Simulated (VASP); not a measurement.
# Pb (Fm-3m) in VASP: single point with r2SCAN

Aim: the single point of Pb with r2SCAN.

All numbers are computed with VASP 6.6.1; they aren't measurements. Logs are shortened: lines on timing, memory, paths and dates and some standing lists are left out, and cuts for length are marked.

### Step 1. The cell of the first run

It takes space group Fm-3m (No. 225, cubic). The conventional cell has a = 4.940 Å, b = 4.940 Å, c = 4.940 Å, α = 90.00°, β = 90.00°, γ = 90.00°. Pb (site symmetry m-3m) has 12 Pb at 3.49 Å within 4.6 Å.

### Step 2. Single point, r2SCAN

POSCAR

```
Pb
1.0
    0.0000000000      2.4698000000      2.4698000000
    2.4698000000      0.0000000000      2.4698000000
    2.4698000000      2.4698000000      0.0000000000
Pb
1
Direct
    0.0000000000      0.0000000000      0.0000000000
```

INCAR.step1

```
SYSTEM = Pb
PREC = Accurate
ENCUT = 550
ISMEAR = 0
SIGMA = 0.1
LREAL = .False.
LASPH = .True.
NELM = 120
NBANDS = 13
GGA = PE
ALGO = Normal
EDIFF = 1E-5
LWAVE = .True.
LCHARG = .False.
GGA_COMPAT = .False.
```

INCAR.step2

```
SYSTEM = Pb
PREC = Accurate
ENCUT = 550
EDIFF = 1E-6
ISMEAR = 0
SIGMA = 0.1
LREAL = .False.
LASPH = .True.
NELM = 120
ALGO = Normal
ISIF = 2
LWAVE = .False.
LCHARG = .False.
METAGGA = R2SCAN
LMIXTAU = .True.
NBANDS = 13
ISTART = 1
GGA_COMPAT = .False.
```

KPOINTS

```
Automatic mesh
0
Gamma
  6 6 6
  0 0 0
```

Potentials or basis: VASP PAW PBE potentials, release 64 (Pb_d).

The run is started by

```console
> cat potpaw_PBE.64/Pb_d/POTCAR > POTCAR
> cp INCAR.step1 INCAR
> mpirun -np 1 vasp_std > vasp.out
> cp INCAR.step2 INCAR
> mpirun -np 1 vasp_std > vasp.out
```

OUTCAR:

```text
SYSTEM = Pb
   PREC = Accurate
   ENCUT = 550
   EDIFF = 1E-6
   ISMEAR = 0
   LREAL = .False.
   LASPH = .True.
   NELM = 120
   ISIF = 2
   METAGGA = R2SCAN
   ISTART = 1

 ion  position               nearest neighbor table
   1  0.000  0.000  0.000-

  LATTYP: Found a face centered cubic cell.
 ALAT       =     4.9396000000

  Lattice vectors:

 A1 = (   0.0000000000,   2.4698000000,   2.4698000000)
 A2 = (   2.4698000000,   0.0000000000,   2.4698000000)
 A3 = (   2.4698000000,   2.4698000000,   0.0000000000)

Analysis of symmetry for initial positions (statically):
=====================================================================
 Subroutine PRICEL returns:
 Original cell was already a primitive cell.

 Routine SETGRP: Setting up the symmetry group for a
 face centered cubic supercell.

 Subroutine GETGRP returns: Found 48 space group operations
 (whereof 48 operations were pure point group operations)
 out of a pool of 48 trial point group operations.

The static configuration has the point symmetry O_h .

Analysis of symmetry for dynamics (positions and initial velocities):
=====================================================================
 Subroutine PRICEL returns:
 Original cell was already a primitive cell.

 Routine SETGRP: Setting up the symmetry group for a
 face centered cubic supercell.

 Subroutine GETGRP returns: Found 48 space group operations
 (whereof 48 operations were pure point group operations)
 out of a pool of 48 trial point group operations.

The dynamic configuration has the point symmetry O_h .

 Subroutine INISYM returns: Found 48 space group operations
 (whereof 48 operations are pure point group operations),
 and found     1 'primitive' translations

----------------------------------------------------------------------------------------

                                     Primitive cell

  volume of cell :      30.1311

  direct lattice vectors                    reciprocal lattice vectors
     0.000000000  2.469800000  2.469800000    -0.202445542  0.202445542  0.202445542
     2.469800000  0.000000000  2.469800000     0.202445542 -0.202445542  0.202445542
     2.469800000  2.469800000  0.000000000     0.202445542  0.202445542 -0.202445542

  length of vectors
     3.492824656  3.492824656  3.492824656     0.350645965  0.350645965  0.350645965

  position of ions in fractional coordinates (direct lattice)
     0.000000000  0.000000000  0.000000000

  ion indices of the primitive-cell ions
   primitive index   ion index
                 1           1

----------------------------------------------------------------------------------------

 KPOINTS: Automatic mesh

Automatic generation of k-mesh.
 Grid dimensions read from file:
 generate k-points for:    6    6    6

 Generating k-lattice:

  Cartesian coordinates                     Fractional coordinates (reciprocal lattice)
    -0.033740924  0.033740924  0.033740924     0.166666667  0.000000000  0.000000000
     0.033740924 -0.033740924  0.033740924     0.000000000  0.166666667  0.000000000
     0.033740924  0.033740924 -0.033740924     0.000000000  0.000000000  0.166666667

  Length of vectors
     0.058440994  0.058440994  0.058440994

  Shift w.r.t. Gamma in fractional coordinates (k-lattice)
     0.000000000  0.000000000  0.000000000

 Subroutine IBZKPT returns following result:
 ===========================================

 Found     16 irreducible k-points:

 Following reciprocal coordinates:
            Coordinates               Weight
  0.000000  0.000000  0.000000      1.000000
  0.166667  0.000000  0.000000      8.000000
  0.333333  0.000000  0.000000      8.000000
  0.500000  0.000000  0.000000      4.000000
  0.166667  0.166667  0.000000      6.000000
  0.333333  0.166667  0.000000     24.000000
[... 8 lines left out ...]
 -0.333333  0.333333  0.166667     24.000000
 -0.333333  0.500000  0.166667     12.000000
   k-points           NKPTS =     16   k-points in BZ     NKDIM =     16   number of bands    NBANDS=     13
   number of dos      NEDOS =    301   number of ions     NIONS =      1
   total plane-waves  NPLWV =  21952
   dimension x,y,z NGX =    28 NGY =   28 NGZ =   28
   dimension x,y,z NGXF=    56 NGYF=   56 NGZF=   56
   ions per type =               1
   NGX,Y,Z   is equivalent  to a cutoff of  13.33, 13.33, 13.33 a.u.
   NGXF,Y,Z  is equivalent  to a cutoff of  26.65, 26.65, 26.65 a.u.
 SYSTEM =  Pb
   PREC   = accura    normal or accurate (medium, high low for compatibility)
   ISTART =      1    job   : 0-new  1-cont  2-samecut
   ICHARG =      0    charge: 1-file 2-atom 10-const
   ISPIN  =      1    spin polarized calculation?
   LNONCOLLINEAR =      F non collinear calculations
   LSORBIT =      F    spin-orbit coupling
   LASPH  =      T    aspherical Exc in radial PAW
   ENCUT  =  550.0 eV  40.42 Ry    6.36 a.u.   6.68  6.68  6.68*2*pi/ulx,y,z
   NELM   =    120;   NELMIN=  2; NELMDL=  0     # of ELM steps
   EDIFF  = 0.1E-05   stopping-criterion for ELM
   LREAL  =      F    real-space projection
   EDIFFG = 0.1E-04   stopping-criterion for IOM
   NSW    =      0    number of steps for IOM
   IBRION =     -1    ionic relax: 0-MD 1-quasi-New 2-CG
   NFREE  =      0    steps in history (QN), initial steepest desc. (CG)
   ISIF   =      2    stress and relaxation
   ISYM   =      2    0-nonsym 1-usesym 2-fastsym
   POTIM  = 0.5000    time-step for ionic-motion
   TEBEG  =    0.0;   TEEND  =   0.0 temperature during run
   PSTRESS=    0.0 pullay stress
   NELECT =      14.0000    total number of electrons
   NUPDOWN=      -1.0000    fix difference up-down
   EMIN   =  10.00;   EMAX   =-10.00  energy-range for DOS
   EFERMI =   0.00;   METHOD = LEGACY
   ISMEAR =     0;   SIGMA  =   0.10  broadening in eV -4-tet -1-fermi 0-gaus
   EFERMI_NEDOS =   21; number of points for ismear=-14 and -15
   IALGO  =     38    algorithm
   IMIX   =      4    mixing-type and parameters
     AMIX     =   0.40;   BMIX     =  1.00
     AMIX_MAG =   1.60;   BMIX_MAG =  1.00
  volume/ion in A,a.u.               =      30.13       203.33
  Fermi-wavevector in a.u.,A,eV,Ry     =   1.267980  2.396135 21.875082  1.607773
  Thomas-Fermi vector in A             =   2.401099
   LORBIT       =      0    0 simple, 1 ext, 2 COOP (PROOUT), +10 PAW based schemes
   METAGGA = R2SCAN    functional components
   LHFCALC =     F    Hartree Fock is set to
   AEXX    =    0.0000 exact exchange contribution
   IVDW    =     0    specifies the selected vdW correction
   LEPSILON=     F    determine dielectric tensor
   LRPA    =     F    only Hartree local field effects (RPA)
 non-spin polarized calculation
 Gauss-broadening in eV      SIGMA  =   0.10
  energy-cutoff  :      550.00
  volume of cell :       30.13
 maximum number of plane-waves:       899
   NGX = 13   NGY = 13   NGZ = 13

 number of electron      13.9999999 magnetization

 Free energy of the ion-electron system (eV)
  ---------------------------------------------------
  ext. energy  EPLUGINS =         0.00000000
  ---------------------------------------------------
  free energy    TOTEN  =       -56.17738675 eV

  energy without entropy =      -56.17392658  energy(sigma->0) =      -56.17565666

 E-fermi :   7.4857     XC(G=0): -10.9471

 val. band max:        7.3003719439   @ k =   0.3333   0.3333   0.0000
 cond. band min:       7.5659103285   @ k =   0.3333   0.1667   0.0000
 fundamental gap:      0.2655383846
 Fermi energy:         7.4857204240

 k-point     1 :       0.0000    0.0000    0.0000
  band No.  band energies     occupation
      1     -10.4077      2.00000
      2     -10.4077      2.00000
      3     -10.4077      2.00000
      4     -10.2608      2.00000
      5     -10.2608      2.00000
      6      -5.0361      2.00000
      7      15.0993      0.00000
      8      15.0993      0.00000
      9      15.0993      0.00000
     10      17.6859      0.00000
     11      19.6978      0.00000
     12      20.4553      0.00000
     13      20.4553      0.00000

 k-point     2 :       0.1667    0.0000    0.0000
  band No.  band energies     occupation
      1     -10.4111      2.00000
      2     -10.3760      2.00000
      3     -10.3760      2.00000
      4     -10.2541      2.00000
      5     -10.2541      2.00000
      6      -4.4697      2.00000
      7      10.8348      0.00000
      8      14.4943      0.00000
      9      14.4943      0.00000
     10      17.0799      0.00000
     11      20.7884      0.00000
     12      21.1969      0.00000
     13      21.1969      0.00000

 k-point     3 :       0.3333    0.0000    0.0000
  band No.  band energies     occupation
      1     -10.4297      2.00000
      2     -10.3815      2.00000
      3     -10.3815      2.00000
      4     -10.1689      2.00000
      5     -10.1689      2.00000
      6      -2.8187      2.00000
      7       5.7348      2.00000
      8      13.5506      0.00000
      9      13.5506      0.00000
     10      16.8709      0.00000
     11      18.6123      0.00000
     12      19.6996      0.00000
     13      19.6996      0.00000

 k-point     4 :       0.5000    0.0000    0.0000
  band No.  band energies     occupation
      1     -10.4439      2.00000
      2     -10.3986      2.00000
      3     -10.3986      2.00000
      4     -10.1105      2.00000
      5     -10.1105      2.00000
      6      -1.1785      2.00000
      7       2.8967      2.00000
      8      13.1439      0.00000
      9      13.1439      0.00000
     10      17.2658      0.00000
     11      17.3984      0.00000
     12      19.1537      0.00000
     13      19.1537      0.00000

 k-point     5 :       0.1667    0.1667    0.0000
  band No.  band energies     occupation
      1     -10.4533      2.00000
      2     -10.3276      2.00000
      3     -10.3276      2.00000
      4     -10.3098      2.00000
      5     -10.2274      2.00000
      6      -4.2819      2.00000
      7      12.0434      0.00000
      8      12.8649      0.00000
      9      12.8649      0.00000
     10      16.1228      0.00000
     11      17.7940      0.00000
     12      23.3291      0.00000
     13      23.5414      0.00000
[... 129 lines left out ...]
 k-point    14 :       0.5000    0.3333    0.1667
  band No.  band energies     occupation
      1     -10.4416      2.00000
      2     -10.3915      2.00000
      3     -10.2851      2.00000
      4     -10.1640      2.00000
      5     -10.1526      2.00000
      6      -1.4604      2.00000
      7       6.1975      2.00000
      8       8.0679      0.00000
      9      10.5299      0.00000
     10      17.1520      0.00000
     11      18.0735      0.00000
     12      20.4089      0.00000
     13      25.4090      0.00000

 k-point    15 :      -0.3333    0.3333    0.1667
  band No.  band energies     occupation
      1     -10.4146      2.00000
      2     -10.3702      2.00000
      3     -10.2696      2.00000
      4     -10.2289      2.00000
      5     -10.1076      2.00000
      6      -0.1312      2.00000
      7       4.5542      2.00000
      8       7.2852      1.99542
      9       9.4809      0.00000
     10      17.3361      0.00000
     11      19.3288      0.00000
     12      22.3870      0.00000
     13      22.3972      0.00000

 k-point    16 :      -0.3333    0.5000    0.1667
  band No.  band energies     occupation
      1     -10.4695      2.00000
      2     -10.4269      2.00000
      3     -10.2114      2.00000
      4     -10.1824      2.00000
      5     -10.0708      2.00000
      6       0.4248      2.00000
      7       4.7316      2.00000
      8       7.1984      1.99995
      9       8.0115      0.00000
     10      16.7579      0.00000
     11      17.5430      0.00000
     12      22.9888      0.00000
     13      23.4468      0.00000

------------------------ aborting loop because EDIFF is reached ----------------------------------------

  FORCE on cell =-STRESS in cart. coord.  units (eV):
  Direction    XX          YY          ZZ          XY          YZ          ZX
  --------------------------------------------------------------------------------------
  -------------------------------------------------------------------------------------
  Total        0.4700926      0.4700926      0.4700926      0.0000000     -0.0000000     -0.0000000
  in kB       24.9964703     24.9964703     24.9964703      0.0000000     -0.0000000     -0.0000000
  external PRESSURE =      24.9964703 kB  Pullay stress =       0.0000000 kB

 VOLUME and BASIS-vectors are now :
 -----------------------------------------------------------------------------
  energy-cutoff  :      550.00
  volume of cell :       30.13
      direct lattice vectors                 reciprocal lattice vectors
     0.000000000  2.469800000  2.469800000    -0.202445542  0.202445542  0.202445542
     2.469800000  0.000000000  2.469800000     0.202445542 -0.202445542  0.202445542
     2.469800000  2.469800000  0.000000000     0.202445542  0.202445542 -0.202445542

 POSITION                                       TOTAL-FORCE (eV/Angst)
 -----------------------------------------------------------------------------------
      0.00000      0.00000      0.00000         0.000000      0.000000      0.000000
 -----------------------------------------------------------------------------------
    total drift:                               -0.000000     -0.000000     -0.000000

  FREE ENERGIE OF THE ION-ELECTRON SYSTEM (eV)
  ---------------------------------------------------
  free  energy   TOTEN  =       -56.1773867462 eV

  energy  without entropy=      -56.1739265774  energy(sigma->0) =      -56.17565666
```

It took 56 s on 1 thread of Intel Xeon 8481C, shared host; peak memory 0.16 GiB.

What came out:

```
Free energy            : -56.1774 eV
Pressure               : 2.5 GPa
Band gap on the k mesh : zero (bands 7 and 8 overlap by 9.46 eV)
```

Levels at points of the mesh, in eV from the Fermi level:
| k point | band 5 | band 6 | band 7 | band 8 | band 9 | band 10 |
| --- | --- | --- | --- | --- | --- | --- |
| (0.00, 0.00, 0.00) | -17.75 | -12.52 | 7.61 | 7.61 | 7.61 | 10.20 |
| (0.50, 0.00, 0.00) | -17.60 | -8.66 | -4.59 | 5.66 | 5.66 | 9.78 |
| (0.50, 0.50, 0.00) | -17.56 | -7.14 | -3.68 | 1.96 | 1.96 | 5.79 |

Caveat: the k points lie up to 0.37 Å⁻¹ apart, too coarse for converged energies and pressures of a metal; the PAW data sets were made with another functional, which shifts forces and pressure a little; spin-orbit coupling is left out, which moves the levels of the heavy elements.

The gap in the log of VASP goes by the Fermi energy; the results here count the filled bands.